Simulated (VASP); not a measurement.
# Zn (Im-3m) in VASP: notebook, part 2 of 3

VASP 6.6.1. The steps go on from the part before.

## 3. Electric field gradients, PBE (volume scaled by 0.9405)

File INCAR:

```
SYSTEM = Zn
PREC = Accurate
ENCUT = 520
EDIFF = 1E-8
ISMEAR = -1
SIGMA = 0.05
LREAL = .False.
LASPH = .True.
NELM = 60
ALGO = Normal
ISIF = 2
LWAVE = .False.
LCHARG = .False.
GGA = PE
LEFG = .True.
NBANDS = 12
```

File KPOINTS:

```
Automatic mesh
0
Gamma
  17 17 17
  0 0 0
```

File POSCAR:

```
Zn
1.0
   -1.5346895980      1.5346895980      1.5346895980
    1.5346895980     -1.5346895980      1.5346895980
    1.5346895980      1.5346895980     -1.5346895980
Zn
1
Direct
    0.0000000000      0.0000000000      0.0000000000
```

Potentials or basis: VASP PAW PBE potentials, release 64 (Zn).

On the command line:

```sh
> cat potpaw_PBE.64/Zn/POTCAR > POTCAR
> mpirun -np 1 vasp_std > vasp.out
```

OUTCAR:

```text
SYSTEM = Zn
   PREC = Accurate
   ENCUT = 520
   EDIFF = 1E-8
   ISMEAR = -1
   LREAL = .False.
   LASPH = .True.
   NELM = 60
   ISIF = 2
   GGA = PE

 ion  position               nearest neighbor table
   1  0.000  0.000  0.000-

  LATTYP: Found a body centered cubic cell.
 ALAT       =     3.0693791960

  Lattice vectors:

 A1 = (  -1.5346895980,   1.5346895980,   1.5346895980)
 A2 = (   1.5346895980,  -1.5346895980,   1.5346895980)
 A3 = (   1.5346895980,   1.5346895980,  -1.5346895980)

Analysis of symmetry for initial positions (statically):
=====================================================================
 Subroutine PRICEL returns:
 Original cell was already a primitive cell.

 Routine SETGRP: Setting up the symmetry group for a
 body centered cubic supercell.

 Subroutine GETGRP returns: Found 48 space group operations
 (whereof 48 operations were pure point group operations)
 out of a pool of 48 trial point group operations.

The static configuration has the point symmetry O_h .

Analysis of symmetry for dynamics (positions and initial velocities):
=====================================================================
 Subroutine PRICEL returns:
 Original cell was already a primitive cell.

 Routine SETGRP: Setting up the symmetry group for a
 body centered cubic supercell.

 Subroutine GETGRP returns: Found 48 space group operations
 (whereof 48 operations were pure point group operations)
 out of a pool of 48 trial point group operations.

The dynamic configuration has the point symmetry O_h .

 Subroutine INISYM returns: Found 48 space group operations
 (whereof 48 operations are pure point group operations),
 and found     1 'primitive' translations

----------------------------------------------------------------------------------------

                                     Primitive cell

  volume of cell :      14.4584

  direct lattice vectors                    reciprocal lattice vectors
    -1.534689598  1.534689598  1.534689598     0.000000000  0.325798781  0.325798781
     1.534689598 -1.534689598  1.534689598     0.325798781  0.000000000  0.325798781
     1.534689598  1.534689598 -1.534689598     0.325798781  0.325798781  0.000000000

  length of vectors
     2.658160358  2.658160358  2.658160358     0.460749054  0.460749054  0.460749054

  position of ions in fractional coordinates (direct lattice)
     0.000000000  0.000000000  0.000000000

  ion indices of the primitive-cell ions
   primitive index   ion index
                 1           1

----------------------------------------------------------------------------------------

 KPOINTS: Automatic mesh

Automatic generation of k-mesh.
 Grid dimensions read from file:
 generate k-points for:   17   17   17

 Generating k-lattice:

  Cartesian coordinates                     Fractional coordinates (reciprocal lattice)
     0.000000000  0.019164634  0.019164634     0.058823529  0.000000000  0.000000000
     0.019164634  0.000000000  0.019164634     0.000000000  0.058823529  0.000000000
     0.019164634  0.019164634  0.000000000     0.000000000  0.000000000  0.058823529

  Length of vectors
     0.027102886  0.027102886  0.027102886
[... 64 lines left out ...]
   PSTRESS=    0.0 pullay stress
   NELECT =      12.0000    total number of electrons
   NUPDOWN=      -1.0000    fix difference up-down
   EMIN   =  10.00;   EMAX   =-10.00  energy-range for DOS
   EFERMI =   0.00;   METHOD = LEGACY
   ISMEAR =    -1;   SIGMA  =   0.05  broadening in eV -4-tet -1-fermi 0-gaus
   EFERMI_NEDOS =   21; number of points for ismear=-14 and -15
   IALGO  =     38    algorithm
   IMIX   =      4    mixing-type and parameters
     AMIX     =   0.40;   BMIX     =  1.00
     AMIX_MAG =   1.60;   BMIX_MAG =  1.00
  volume/ion in A,a.u.               =      14.46        97.57
  Fermi-wavevector in a.u.,A,eV,Ry     =   1.538490  2.907325 32.204333  2.366952
  Thomas-Fermi vector in A             =   2.644851
   LORBIT       =      0    0 simple, 1 ext, 2 COOP (PROOUT), +10 PAW based schemes
   GGA     = PE    functional components
   LHFCALC =     F    Hartree Fock is set to
   AEXX    =    0.0000 exact exchange contribution
   IVDW    =     0    specifies the selected vdW correction
   LEPSILON=     F    determine dielectric tensor
   LRPA    =     F    only Hartree local field effects (RPA)
 non-spin polarized calculation
  energy-cutoff  :      520.00
  volume of cell :       14.46
 maximum number of plane-waves:       402
   NGX =  9   NGY =  9   NGZ =  9

 number of electron      11.9999995 magnetization

 Free energy of the ion-electron system (eV)
  ---------------------------------------------------
  ext. energy  EPLUGINS =         0.00000000
  ---------------------------------------------------
  free energy    TOTEN  =        -1.01169528 eV

  energy without entropy =       -1.00890472  energy(sigma->0) =       -1.01030000

 E-fermi :   3.6287     XC(G=0): -11.8341

 val. band max:        3.5988772909   @ k =   0.3529   0.2941  -0.0000
 cond. band min:       3.6311848980   @ k =  -0.4706  -0.4706   0.1765
 fundamental gap:      0.0323076071
 Fermi energy:         3.6286812873

 k-point     1 :       0.0000    0.0000    0.0000
  band No.  band energies     occupation
      1      -7.3061      2.00000
      2      -4.3723      2.00000
      3      -4.3723      2.00000
      4      -4.3723      2.00000
      5      -3.8140      2.00000
      6      -3.8140      2.00000
      7      23.6689      0.00000
      8      23.6689      0.00000
      9      23.6689      0.00000
     10      24.8772      0.00000
     11      24.8772      0.00000
     12      24.8772      0.00000
[... 331 lines left out ...]
 k-point    24 :       0.1765    0.1765    0.0000
  band No.  band energies     occupation
      1      -4.9963      2.00000
      2      -4.4871      2.00000
      3      -4.3950      2.00000
      4      -3.9266      2.00000
      5      -3.7740      2.00000
      6      -3.1381      2.00000
      7      11.8433      0.00000
      8      12.1104      0.00000
      9      17.2052      0.00000
     10      23.1585      0.00000
     11      24.0764      0.00000
     12      27.9663      0.00000

 [... further k-points ...]
[... 5 lines left out ...]
  --------------------------------------------------------------------------------------
  -------------------------------------------------------------------------------------
  Total        0.4456865      0.4456865      0.4456865      0.0000000      0.0000000      0.0000000
  in kB       49.3876534     49.3876534     49.3876534      0.0000000      0.0000000      0.0000000
  external PRESSURE =      49.3876534 kB  Pullay stress =       0.0000000 kB

 VOLUME and BASIS-vectors are now :
 -----------------------------------------------------------------------------
  energy-cutoff  :      520.00
  volume of cell :       14.46
      direct lattice vectors                 reciprocal lattice vectors
    -1.534689598  1.534689598  1.534689598     0.000000000  0.325798781  0.325798781
     1.534689598 -1.534689598  1.534689598     0.325798781  0.000000000  0.325798781
     1.534689598  1.534689598 -1.534689598     0.325798781  0.325798781  0.000000000

 POSITION                                       TOTAL-FORCE (eV/Angst)
 -----------------------------------------------------------------------------------
      0.00000      0.00000      0.00000        -0.000000     -0.000000      0.000000
 -----------------------------------------------------------------------------------
    total drift:                                0.000000     -0.000000      0.000000

  FREE ENERGIE OF THE ION-ELECTRON SYSTEM (eV)
  ---------------------------------------------------
  free  energy   TOTEN  =        -1.0116952803 eV

  energy  without entropy=       -1.0089047232  energy(sigma->0) =       -1.01030000

 Electric field gradients (V/A^2)
---------------------------------------------------------------------
 ion       V_xx      V_yy      V_zz      V_xy      V_xz      V_yz
---------------------------------------------------------------------
   1      -0.000    -0.000     0.000    -0.007    -0.007    -0.007
---------------------------------------------------------------------

 Electric field gradients after diagonalization (V/A^2)
 (convention: |V_zz| > |V_xx| > |V_yy|)
----------------------------------------------------------------------
 ion       V_xx      V_yy      V_zz     asymmetry (V_yy - V_xx)/ V_zz
----------------------------------------------------------------------
   1       0.007     0.007    -0.015       0.000
----------------------------------------------------------------------

           NMR quadrupolar parameters

 Cq : quadrupolar parameter    Cq=e*Q*V_zz/h
 eta: asymmetry parameters     (V_yy - V_xx)/ V_zz
 Q  : nuclear electric quadrupole moment in mb (millibarn)
----------------------------------------------------------------------
 ion       Cq(MHz)       eta       Q (mb)
----------------------------------------------------------------------
   1      -0.000       0.000       1.000
----------------------------------------------------------------------
```

OSZICAR:

```text
N       E                     dE             d eps       ncg     rms          rms(c)
DAV:   1     0.414131791068E+02    0.41413E+02   -0.65222E+03  4112   0.160E+03
DAV:   2     0.294440932505E-01   -0.41384E+02   -0.39098E+02  4092   0.213E+02
DAV:   3    -0.111975852007E+01   -0.11492E+01   -0.11475E+01  4572   0.356E+01
DAV:   4    -0.112217112745E+01   -0.24126E-02   -0.24125E-02  4360   0.157E+00
DAV:   5    -0.112217282872E+01   -0.17013E-05   -0.17014E-05  4488   0.406E-02    0.319E+00
DAV:   6    -0.102027331063E+01    0.10190E+00   -0.53047E-01  4480   0.148E+01    0.238E+00
DAV:   7    -0.101432392859E+01    0.59494E-02   -0.97405E-03  4188   0.194E+00    0.120E+00
DAV:   8    -0.101169137502E+01    0.26326E-02   -0.11942E-03  5040   0.509E-01    0.357E-02
DAV:   9    -0.101169583364E+01   -0.44586E-05   -0.85835E-05  5540   0.135E-01    0.226E-02
DAV:  10    -0.101169548057E+01    0.35308E-06   -0.64832E-06  4192   0.421E-02    0.131E-03
DAV:  11    -0.101169537608E+01    0.10448E-06   -0.74242E-08  5304   0.440E-03    0.500E-04
DAV:  12    -0.101169528233E+01    0.93756E-07   -0.41065E-09  2704   0.884E-04    0.356E-05
DAV:  13    -0.101169528032E+01    0.20073E-08   -0.86450E-10  2148   0.387E-04
   1 F= -.10116953E+01 E0= -.10103000E+01  d E =-.279056E-02
```

stdout:

```text
POSCAR found type information on POSCAR Zn
 POSCAR found :  1 types and       1 ions
 scaLAPACK will be used
 LDA part: xc-table for (Slater+PW92), standard interpolation
 POSCAR, INCAR and KPOINTS ok, starting setup
 FFT: planning ... GRIDC
 FFT: planning ... GRID_SOFT
 FFT: planning ... GRID
 WAVECAR not read
 entering main loop
ion   1
```

It took 27 s on 1 thread of Intel Xeon Platinum 8259CL at 2.50GHz (Skylake/Cascade Lake), shared host; peak memory 0.14 GiB.

What came out:

- Free energy: -1.0117 eV
- Pressure: 4.9 GPa
- Band gap on the k mesh: zero (band 6 reaches 7.34 eV, above the bottom of band 7 at 2.76 eV)

Caveat: without QUAD_EFG the Cq values of the log hold for a quadrupole moment of 1 mb, not for the nuclei.

## 4. Electric field gradients, PBE (volume scaled by 0.97)

File INCAR:

```
SYSTEM = Zn
ALGO = Normal
EDIFF = 1E-8
ENCUT = 520
GGA = PE
ISIF = 2
ISMEAR = -1
LASPH = .TRUE.
LCHARG = .FALSE.
LEFG = .TRUE.
LREAL = .FALSE.
LWAVE = .FALSE.
NBANDS = 12
NELM = 80
PREC = Accurate
SIGMA = 0.05
```

File KPOINTS:

```
k-points
0
G
  17 17 17
  0 0 0
```

File POSCAR:

```
Zn
1.0
   -1.5505705374      1.5505705374      1.5505705374
    1.5505705374     -1.5505705374      1.5505705374
    1.5505705374      1.5505705374     -1.5505705374
Zn
1
Direct
    0.0000000000      0.0000000000      0.0000000000
```

Potentials or basis: VASP PAW PBE potentials, release 64 (Zn).

On the command line:

```sh
> cat potpaw_PBE.64/Zn/POTCAR > POTCAR
> mpirun -np 1 vasp_std > vasp.out
```

OUTCAR:

```text
SYSTEM = Zn
   EDIFF = 1E-8
   ENCUT = 520
   GGA = PE
   ISIF = 2
   ISMEAR = -1
   LASPH = .TRUE.
   LREAL = .FALSE.
   NELM = 80
   PREC = Accurate

 ion  position               nearest neighbor table
   1  0.000  0.000  0.000-

  LATTYP: Found a body centered cubic cell.
 ALAT       =     3.1011410748

  Lattice vectors:

 A1 = (  -1.5505705374,   1.5505705374,   1.5505705374)
 A2 = (   1.5505705374,  -1.5505705374,   1.5505705374)
 A3 = (   1.5505705374,   1.5505705374,  -1.5505705374)

Analysis of symmetry for initial positions (statically):
=====================================================================
 Subroutine PRICEL returns:
 Original cell was already a primitive cell.

 Routine SETGRP: Setting up the symmetry group for a
 body centered cubic supercell.

 Subroutine GETGRP returns: Found 48 space group operations
 (whereof 48 operations were pure point group operations)
 out of a pool of 48 trial point group operations.

The static configuration has the point symmetry O_h .

Analysis of symmetry for dynamics (positions and initial velocities):
=====================================================================
 Subroutine PRICEL returns:
 Original cell was already a primitive cell.

 Routine SETGRP: Setting up the symmetry group for a
 body centered cubic supercell.

 Subroutine GETGRP returns: Found 48 space group operations
 (whereof 48 operations were pure point group operations)
 out of a pool of 48 trial point group operations.

The dynamic configuration has the point symmetry O_h .

 Subroutine INISYM returns: Found 48 space group operations
 (whereof 48 operations are pure point group operations),
 and found     1 'primitive' translations

[... 153 lines left out ...]
      6      -3.9818      2.00000
      7      22.9037      0.00000
      8      22.9037      0.00000
      9      22.9037      0.00000
     10      24.3706      0.00000
     11      24.3706      0.00000
     12      24.3706      0.00000
[... 331 lines left out ...]
 k-point    24 :       0.1765    0.1765    0.0000
  band No.  band energies     occupation
      1      -5.0634      2.00000
      2      -4.6154      2.00000
      3      -4.5173      2.00000
      4      -4.0882      2.00000
      5      -3.9445      2.00000
      6      -3.2846      2.00000
      7      11.3998      0.00000
      8      11.7347      0.00000
      9      16.6989      0.00000
     10      22.6005      0.00000
     11      23.4060      0.00000
     12      27.2711      0.00000

 [... further k-points ...]
[... 5 lines left out ...]
  --------------------------------------------------------------------------------------
  -------------------------------------------------------------------------------------
  Total        0.2249991      0.2249991      0.2249991      0.0000000     -0.0000000      0.0000000
  in kB       24.1744561     24.1744561     24.1744561      0.0000000     -0.0000000      0.0000000
  external PRESSURE =      24.1744561 kB  Pullay stress =       0.0000000 kB

 VOLUME and BASIS-vectors are now :
 -----------------------------------------------------------------------------
  energy-cutoff  :      520.00
  volume of cell :       14.91
      direct lattice vectors                 reciprocal lattice vectors
    -1.550570537  1.550570537  1.550570537     0.000000000  0.322461951  0.322461951
     1.550570537 -1.550570537  1.550570537     0.322461951  0.000000000  0.322461951
     1.550570537  1.550570537 -1.550570537     0.322461951  0.322461951  0.000000000

 POSITION                                       TOTAL-FORCE (eV/Angst)
 -----------------------------------------------------------------------------------
      0.00000      0.00000      0.00000         0.000000      0.000000      0.000000
 -----------------------------------------------------------------------------------
    total drift:                                0.000000     -0.000000      0.000000

  FREE ENERGIE OF THE ION-ELECTRON SYSTEM (eV)
  ---------------------------------------------------
  free  energy   TOTEN  =        -1.0219889133 eV

  energy  without entropy=       -1.0193258597  energy(sigma->0) =       -1.02065739

 Electric field gradients (V/A^2)
---------------------------------------------------------------------
 ion       V_xx      V_yy      V_zz      V_xy      V_xz      V_yz
---------------------------------------------------------------------
   1      -0.000    -0.000    -0.000    -0.007    -0.007    -0.007
---------------------------------------------------------------------

 Electric field gradients after diagonalization (V/A^2)
 (convention: |V_zz| > |V_xx| > |V_yy|)
----------------------------------------------------------------------
 ion       V_xx      V_yy      V_zz     asymmetry (V_yy - V_xx)/ V_zz
----------------------------------------------------------------------
   1       0.007     0.007    -0.014       0.000
----------------------------------------------------------------------

           NMR quadrupolar parameters

 Cq : quadrupolar parameter    Cq=e*Q*V_zz/h
 eta: asymmetry parameters     (V_yy - V_xx)/ V_zz
 Q  : nuclear electric quadrupole moment in mb (millibarn)
----------------------------------------------------------------------
 ion       Cq(MHz)       eta       Q (mb)
----------------------------------------------------------------------
   1      -0.000       0.000       1.000
----------------------------------------------------------------------
```

stdout:

```text
POSCAR found type information on POSCAR Zn
 POSCAR found :  1 types and       1 ions
 scaLAPACK will be used
 LDA part: xc-table for (Slater+PW92), standard interpolation
 POSCAR, INCAR and KPOINTS ok, starting setup
 FFT: planning ... GRIDC
 FFT: planning ... GRID_SOFT
 FFT: planning ... GRID
 WAVECAR not read
 entering main loop
ion   1
```

Run time: 23 s. Hardware: 1 thread of Intel Xeon Platinum 8259CL at 2.50GHz (Skylake/Cascade Lake), shared host; peak memory 0.14 GiB.

What came out:

```
Free energy            : -1.0220 eV
Pressure               : 2.4 GPa
Band gap on the k mesh : zero (band 6 reaches 7.02 eV, above the bottom of band 7 at 2.47 eV)
```

Caveat: without QUAD_EFG the Cq values of the log hold for a quadrupole moment of 1 mb, not for the nuclei.

[end of part 2 of 3]
